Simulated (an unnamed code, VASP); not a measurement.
# Cu3WS4: VASP beside the unnamed code

```
Cu W S
1.0
     5.48772    0.00000    0.00000
     0.00000    5.48772    0.00000
     0.00000    0.00000    5.48772
Cu W S
3 1 4
Direct
  0.50000 0.00000 0.00000
  0.00000 0.50000 0.00000
  0.00000 0.00000 0.50000
  0.00000 0.00000 0.00000
  0.24066 0.24066 0.24066
  0.24066 0.75934 0.75934
  0.75934 0.75934 0.24066
  0.75934 0.24066 0.75934
```

Alike in both runs: functional r2SCAN; k mesh 6 × 6 × 6; no spin polarisation.

The unnamed code relaxed the structure, and its values are those at the end. VASP's run is a single point on that final structure, the one shown.

|  | VASP | unnamed code |
| --- | --- | --- |
| version | VASP 6.6.1 | unnamed code |
| potentials or method | VASP PAW PBE potentials, release 64 (Cu, W_sv, S), cutoff 660 eV | PAW plane waves |
| occupations | fermi-dirac, width 0.1 eV | fermi-dirac |
| valence electrons in the cell | 71 | 95 |

The unnamed code gave:

| Quantity | Value |
| --- | --- |
| pressure (GPa) | -1.1 |
| rms of the force components (eV/Å) | 0.000 |

Problem. What did VASP give for the same quantities?

Solution. Pressure (GPa): -1.0; rms of the force components (eV/Å): 0.005.

VASP's potentials were made for PBE, not for r2SCAN. VASP's potentials hold 71 valence electrons a cell and the unnamed code's 95, so a difference there can come from the potentials and not from the codes. The unnamed code's warnings: stress scf threshold loose.

Neither program's run includes spin-orbit coupling.

Run times:

- unnamed code: 244 s of wall time on 2 threads of an Arm Neoverse N1, started by `dft run input.yaml --threads 2 --pin off --max-ram 2560MiB --backend cpu --events-out ev --progress --plain --runs-dir out`.

Each run was timed once on a shared host, so it is rough. The unnamed code's time covers its whole relaxation, of 3 steps. The unnamed code was a development build. These times show the scale of the cost.
